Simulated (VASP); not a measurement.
NaHF2, 4 atoms in the cell. The typed cell holds 4 atoms: a = 4.917 Å, b = 4.917 Å, c = 4.917 Å, α = 39.79°, β = 39.79°, γ = 39.79°.  This cell differs from its parent crystal: atom 3 moved 0.30 Å.

* Program: VASP 6.6.1
* Task: single point
* Functional: LDA
* Potentials or basis: VASP PAW LDA potentials, release 64 (Na_pv, H, F)
* Cutoff: 520 eV
* k mesh: 9 × 9 × 9
* Occupations: gaussian, width 0.05 eV
* Spin: no spin polarisation
* Dipole correction: no
* Further INCAR settings: ALGO = Fast; EDIFF = 1e-06; NBANDS = 19

Potentials or basis: VASP PAW LDA potentials, release 64 (Na_pv, H, F).

The run is started by

```bash
$ cat potpaw_LDA.64/Na_pv/POTCAR potpaw_LDA.64/H/POTCAR potpaw_LDA.64/F/POTCAR > POTCAR
$ mpirun -np 1 vasp_std > vasp.out
```

Hardware: 1 thread of AMD EPYC 9R45 (Zen 5) (shared host).

Problem. How long does it take, and how much memory?

Solution. Wall time 7.9 min on 1 thread of AMD EPYC 9R45 (Zen 5) (shared host), peak memory 0.35 GiB. Counts: scf iterations 15, k points 365.
